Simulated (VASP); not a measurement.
# AlGaAs2 (P-4m2) in VASP: further runs, part 2 of 2

VASP 6.6.1. The steps go on from the part before.

### Step 3. Single point, r2SCAN (volume changed by +3%)

Contents of POSCAR:

```
AlGaAs2
1.0
    4.0552717534      0.0000000000      0.0000000000
    0.0000000000      4.0552717534      0.0000000000
    0.0000000000      0.0000000000      5.7183694528
Al As Ga
1 2 1
Direct
    0.0000000000      0.0000000000      0.0000000000
    0.0000000000      0.5000000000      0.2492713590
    0.5000000000      0.0000000000      0.7507286410
    0.5000000000      0.5000000000      0.5000000000
```

Contents of INCAR.step1:

```
SYSTEM = AlGaAs2
PREC = Accurate
ENCUT = 520
ISMEAR = 0
SIGMA = 0.01
LREAL = .FALSE.
LASPH = .TRUE.
NELM = 100
NBANDS = 21
GGA = PE
ALGO = Normal
EDIFF = 1E-4
LWAVE = .TRUE.
LCHARG = .FALSE.
```

Contents of INCAR.step2:

```
SYSTEM = AlGaAs2
PREC = Accurate
ENCUT = 520
EDIFF = 1E-7
ISMEAR = 0
SIGMA = 0.01
LREAL = .FALSE.
LASPH = .TRUE.
NELM = 100
ALGO = Normal
ISIF = 2
LWAVE = .FALSE.
LCHARG = .TRUE.
METAGGA = R2SCAN
LMIXTAU = .TRUE.
LELF = .TRUE.
LVHAR = .TRUE.
NBANDS = 21
ISTART = 1
```

Contents of KPOINTS:

```
Automatic mesh
0
G
  6 6 4
  0 0 0
```

Potentials or basis: VASP PAW PBE potentials, release 64 (Al, As, Ga_d).

Run with:

```console
$ cat potpaw_PBE.64/Al/POTCAR potpaw_PBE.64/As/POTCAR potpaw_PBE.64/Ga_d/POTCAR > POTCAR
$ cp INCAR.step1 INCAR
$ mpirun -np 1 vasp_std > vasp.out
$ cp INCAR.step2 INCAR
$ mpirun -np 1 vasp_std > vasp.out
```

OUTCAR:

```text
SYSTEM = AlGaAs2
   PREC = Accurate
   ENCUT = 520
   EDIFF = 1E-7
   ISMEAR = 0
   LREAL = .FALSE.
   LASPH = .TRUE.
   NELM = 100
   ISIF = 2
   METAGGA = R2SCAN
   ISTART = 1

 ion  position               nearest neighbor table
   1  0.000  0.000  0.000-   2 2.48   3 2.48   2 2.48   3 2.48
   2  0.000  0.500  0.249-   1 2.48   1 2.48   4 2.48   4 2.48
   3  0.500  0.000  0.751-   1 2.48   1 2.48   4 2.48   4 2.48
   4  0.500  0.500  0.500-   2 2.48   3 2.48   3 2.48   2 2.48

  LATTYP: Found a simple tetragonal cell.
 ALAT       =     4.0552717534
 C/A-ratio  =     1.4101075835

  Lattice vectors:

 A1 = (   4.0552717534,   0.0000000000,   0.0000000000)
 A2 = (   0.0000000000,   4.0552717534,   0.0000000000)
 A3 = (   0.0000000000,   0.0000000000,   5.7183694528)

Analysis of symmetry for initial positions (statically):
=====================================================================
 Subroutine PRICEL returns:
 Original cell was already a primitive cell.

 Routine SETGRP: Setting up the symmetry group for a
 simple tetragonal supercell.

 Subroutine GETGRP returns: Found  8 space group operations
 (whereof  8 operations were pure point group operations)
 out of a pool of 16 trial point group operations.

The static configuration has the point symmetry D_2d.

Analysis of symmetry for dynamics (positions and initial velocities):
=====================================================================
 Subroutine PRICEL returns:
 Original cell was already a primitive cell.

 Routine SETGRP: Setting up the symmetry group for a
 simple tetragonal supercell.

 Subroutine GETGRP returns: Found  8 space group operations
 (whereof  8 operations were pure point group operations)
 out of a pool of 16 trial point group operations.

The dynamic configuration has the point symmetry D_2d.

 Subroutine INISYM returns: Found  8 space group operations
 (whereof  8 operations are pure point group operations),
 and found     1 'primitive' translations
[... 111 lines left out ...]
   NUPDOWN=      -1.0000    fix difference up-down
   EMIN   =  10.00;   EMAX   =-10.00  energy-range for DOS
   EFERMI =   0.00;   METHOD = LEGACY
   ISMEAR =     0;   SIGMA  =   0.01  broadening in eV -4-tet -1-fermi 0-gaus
   EFERMI_NEDOS =   21; number of points for ismear=-14 and -15
   IALGO  =     38    algorithm
   IMIX   =      4    mixing-type and parameters
     AMIX     =   0.40;   BMIX     =  1.00
     AMIX_MAG =   1.60;   BMIX_MAG =  1.00
  volume/ion in A,a.u.               =      23.51       158.65
  Fermi-wavevector in a.u.,A,eV,Ry     =   1.066503  2.015398 15.475643  1.137428
  Thomas-Fermi vector in A             =   2.202089
   LORBIT       =      0    0 simple, 1 ext, 2 COOP (PROOUT), +10 PAW based schemes
   METAGGA = R2SCAN    functional components
   LHFCALC =     F    Hartree Fock is set to
   AEXX    =    0.0000 exact exchange contribution
   IVDW    =     0    specifies the selected vdW correction
   LEPSILON=     F    determine dielectric tensor
   LRPA    =     F    only Hartree local field effects (RPA)
 non-spin polarized calculation
 Gauss-broadening in eV      SIGMA  =   0.01
  energy-cutoff  :      520.00
  volume of cell :       94.04
 maximum number of plane-waves:      2566
   NGX = 15   NGY = 15   NGZ = 21

 number of electron      26.0000024 magnetization

 Free energy of the ion-electron system (eV)
  ---------------------------------------------------
  ext. energy  EPLUGINS =         0.00000000
  ---------------------------------------------------
  free energy    TOTEN  =       -49.70824712 eV

  energy without entropy =      -49.70824712  energy(sigma->0) =      -49.70824712

 E-fermi :   3.3915     XC(G=0):  -9.6859

 val. band max:        3.3300885194   @ k =   0.0000   0.0000   0.0000
 cond. band min:       4.6856815086   @ k =   0.0000   0.0000   0.0000
 fundamental gap:      1.3555929892
 Fermi energy:         3.3914979522

 k-point     1 :       0.0000    0.0000    0.0000
  band No.  band energies     occupation
      1     -11.6953      2.00000
      2     -11.6234      2.00000
      3     -11.6234      2.00000
      4     -11.5790      2.00000
      5     -11.5586      2.00000
      6      -9.1871      2.00000
[... 565 lines left out ...]
     20      11.5491      0.00000
     21      11.6607      0.00000

 [... further k-points ...]
[... 5 lines left out ...]
  --------------------------------------------------------------------------------------
  -------------------------------------------------------------------------------------
  Total       -1.1995429     -1.1995429     -1.2000882      0.0000000      0.0000000      0.0000000
  in kB      -20.4368625    -20.4368625    -20.4461537      0.0000000      0.0000000      0.0000000
  external PRESSURE =     -20.4399596 kB  Pullay stress =       0.0000000 kB

 VOLUME and BASIS-vectors are now :
 -----------------------------------------------------------------------------
  energy-cutoff  :      520.00
  volume of cell :       94.04
      direct lattice vectors                 reciprocal lattice vectors
     4.055271753  0.000000000  0.000000000     0.246592599  0.000000000  0.000000000
     0.000000000  4.055271753  0.000000000     0.000000000  0.246592599  0.000000000
     0.000000000  0.000000000  5.718369453     0.000000000  0.000000000  0.174875025

 POSITION                                       TOTAL-FORCE (eV/Angst)
 -----------------------------------------------------------------------------------
      0.00000      0.00000      0.00000        -0.000000      0.000000      0.000000
      0.00000      2.02764      1.42543        -0.000000      0.000000     -0.019660
      2.02764      0.00000      4.29294        -0.000000      0.000000      0.019660
      2.02764      2.02764      2.85918         0.000000     -0.000000      0.000000
 -----------------------------------------------------------------------------------
    total drift:                                0.000000      0.000000      0.000000

  FREE ENERGIE OF THE ION-ELECTRON SYSTEM (eV)
  ---------------------------------------------------
  free  energy   TOTEN  =       -49.7082471216 eV

  energy  without entropy=      -49.7082471216  energy(sigma->0) =      -49.70824712
```

OUTCAR.step1:

```text
SYSTEM = AlGaAs2
   PREC = Accurate
   ENCUT = 520
   ISMEAR = 0
   LREAL = .FALSE.
   LASPH = .TRUE.
   NELM = 100
[... 804 lines left out ...]
      0.00000      2.02764      1.42543         0.000000     -0.000000     -0.063154
      2.02764      0.00000      4.29294         0.000000     -0.000000      0.063154
      2.02764      2.02764      2.85918        -0.000000      0.000000      0.000000
 -----------------------------------------------------------------------------------
    total drift:                                0.000000      0.000000      0.000000

  FREE ENERGIE OF THE ION-ELECTRON SYSTEM (eV)
  ---------------------------------------------------
  free  energy   TOTEN  =       -17.6372321318 eV

  energy  without entropy=      -17.6372321318  energy(sigma->0) =      -17.63723213
```

OSZICAR.step1:

```text
N       E                     dE             d eps       ncg     rms          rms(c)
DAV:   1     0.151073604716E+03    0.15107E+03   -0.11123E+04  1285   0.134E+03
DAV:   2    -0.576609562930E+00   -0.15165E+03   -0.14414E+03  1391   0.342E+02
DAV:   3    -0.174656018259E+02   -0.16889E+02   -0.16609E+02  1488   0.880E+01
DAV:   4    -0.179979811392E+02   -0.53238E+00   -0.53154E+00  1510   0.166E+01
DAV:   5    -0.180119895337E+02   -0.14008E-01   -0.14006E-01  1642   0.251E+00    0.419E+00
DAV:   6    -0.176807981792E+02    0.33119E+00   -0.50367E-01  1990   0.874E+00    0.251E+00
DAV:   7    -0.176346990232E+02    0.46099E-01   -0.24197E-01  1499   0.239E+00    0.779E-01
DAV:   8    -0.176360028030E+02   -0.13038E-02   -0.21281E-02  1471   0.154E+00    0.188E-01
DAV:   9    -0.176369827715E+02   -0.97997E-03   -0.24902E-03  1469   0.521E-01    0.870E-02
DAV:  10    -0.176370948348E+02   -0.11206E-03   -0.18367E-04  1330   0.112E-01    0.436E-02
DAV:  11    -0.176372294605E+02   -0.13463E-03   -0.20041E-04  1191   0.114E-01    0.542E-03
DAV:  12    -0.176372321318E+02   -0.26713E-05   -0.16971E-05   780   0.546E-02
   1 F= -.17637232E+02 E0= -.17637232E+02  d E =-.186239E-40
```

Wall time 2.6 min (1 thread of AMD EPYC 9R45 (Zen 5), shared host); peak memory 0.22 GiB.

Results:

| Item | Value |
| --- | --- |
| Free energy | -49.7082 eV |
| Pressure | -2.0 GPa |
| Largest force | 0.020 eV/Å |
| Band gap on the k mesh | 1.36 eV, direct |

Forces in eV/Å, atoms in the order of the input:
```
Al   0.000  0.000  0.000
As   0.000  0.000 -0.020
As   0.000  0.000  0.020
Ga   0.000  0.000  0.000
```

Levels at points of the mesh, in eV from the valence-band top:
| k point | band 10 | band 11 | band 12 | band 13 | band 14 | band 15 | band 16 | band 17 |
| --- | --- | --- | --- | --- | --- | --- | --- | --- |
| (0.00, 0.00, 0.00) | -2.41 | -0.02 | 0.00 | 0.00 | 1.36 | 1.88 | 2.52 | 4.33 |
| (0.50, 0.00, 0.00) | -3.03 | -3.03 | -1.09 | -1.02 | 3.20 | 3.56 | 5.99 | 6.11 |
| (0.50, 0.50, 0.00) | -2.38 | -2.38 | -2.38 | -2.38 | 1.81 | 1.84 | 1.84 | 2.84 |
| (0.00, 0.00, 0.50) | -1.59 | -1.59 | -1.38 | -1.38 | 2.37 | 2.81 | 3.83 | 3.94 |
| (0.50, 0.00, 0.50) | -1.04 | -1.00 | -0.92 | -0.91 | 1.36 | 2.41 | 4.85 | 4.88 |
| (0.50, 0.50, 0.50) | -3.35 | -3.21 | -3.00 | -3.00 | 4.86 | 4.86 | 5.06 | 5.80 |

Caveat: the PAW data sets were made with another functional, which shifts forces and pressure a little. A k mesh can miss the band edges.

### Step 4. Single point, r2SCAN (volume changed by +6%)

Contents of POSCAR:

```
AlGaAs2
1.0
    4.0942671433      0.0000000000      0.0000000000
    0.0000000000      4.0942671433      0.0000000000
    0.0000000000      0.0000000000      5.7733571477
Al As Ga
1 2 1
Direct
    0.0000000000      0.0000000000      0.0000000000
    0.0000000000      0.5000000000      0.2492713590
    0.5000000000      0.0000000000      0.7507286410
    0.5000000000      0.5000000000      0.5000000000
```

Contents of INCAR.step1:

```
SYSTEM = AlGaAs2
  PREC = Accurate
  ENCUT = 520
  ISMEAR = 0
  SIGMA = 0.01
  LREAL = .FALSE.
  LASPH = .TRUE.
  NELM = 100
  NBANDS = 21
  GGA = PE
  ALGO = Normal
  EDIFF = 1E-4
  LWAVE = .TRUE.
  LCHARG = .FALSE.
```

Contents of INCAR.step2:

```
SYSTEM = AlGaAs2
  PREC = Accurate
  ENCUT = 520
  EDIFF = 1E-6
  ISMEAR = 0
  SIGMA = 0.01
  LREAL = .FALSE.
  LASPH = .TRUE.
  NELM = 100
  ALGO = Normal
  ISIF = 2
  LWAVE = .FALSE.
  LCHARG = .FALSE.
  METAGGA = R2SCAN
  LMIXTAU = .TRUE.
  NBANDS = 21
  ISTART = 1
```

Contents of KPOINTS:

```
regular mesh
0
G
  6 6 4
  0 0 0
```

Run with:

```console
$ cat potpaw_PBE.64/Al/POTCAR potpaw_PBE.64/As/POTCAR potpaw_PBE.64/Ga_d/POTCAR > POTCAR
$ cp INCAR.step1 INCAR
$ mpirun -np 1 vasp_std > vasp.out
$ cp INCAR.step2 INCAR
$ mpirun -np 1 vasp_std > vasp.out
```

Run time: 2 min. Hardware: 1 thread of AMD EPYC 9R45 (Zen 5), shared host; peak memory 0.21 GiB.

It converged, with:

```
Free energy            : -49.6577 eV
Pressure               : -3.8 GPa
Largest force          : 0.027 eV/Å
Band gap on the k mesh : 1.17 eV, direct
```

Forces on the atoms (eV/Å):
```
Al   0.000  0.000  0.000
As   0.000  0.000 -0.027
As   0.000  0.000  0.027
Ga   0.000  0.000  0.000
```

Levels at points of the mesh, in eV from the valence-band top:
```tsv
k point	band 9	band 10	band 11	band 12	band 13	band 14	band 15	band 16	band 17	band 18
(0.00, 0.00, 0.00)	-2.33	-2.33	-0.02	0.00	0.00	1.17	1.92	2.47	4.30	4.30
(0.50, 0.00, 0.00)	-4.59	-2.93	-2.93	-1.06	-0.98	3.11	3.50	5.89	6.04	6.06
(0.50, 0.50, 0.00)	-5.49	-2.31	-2.31	-2.31	-2.30	1.82	1.89	1.89	2.83	10.42
(0.00, 0.00, 0.50)	-3.17	-1.53	-1.53	-1.34	-1.34	2.35	2.81	3.73	3.85	6.70
(0.50, 0.00, 0.50)	-5.61	-1.01	-0.97	-0.89	-0.88	1.27	2.29	4.84	4.86	5.13
(0.50, 0.50, 0.50)	-5.23	-3.23	-3.10	-2.89	-2.89	4.85	4.85	4.91	5.65	5.91
```

Caveat: the PAW data sets were made with another functional, which shifts forces and pressure a little. A k mesh can miss the band edges.

### Step 5. Summary

| cell | gap on the mesh (eV) | pressure (GPa) | largest force (eV/Å) |
| --- | --- | --- | --- |
| a = 4.016, b = 4.016, c = 5.662 Å, 4 atoms | 1.46 | 0.0 | 0.01 |
| a = 4.055, b = 4.055, c = 5.718 Å, 4 atoms | 1.36 | -2.0 | 0.02 |
| a = 4.094, b = 4.094, c = 5.773 Å, 4 atoms | 1.17 | -3.8 | 0.03 |

Alike in all rows: task single point; level r2SCAN; potentials or basis VASP PAW PBE potentials, release 64 (Al, As, Ga_d); no spin polarisation; k mesh 6 × 6 × 4; cutoff (eV) 520; smearing gaussian 0.01 eV.

Caveats: the PAW data sets were made with another functional, which shifts forces and pressure a little.

Total energies depend on the potentials used, so only differences within one code and one set of settings carry meaning.
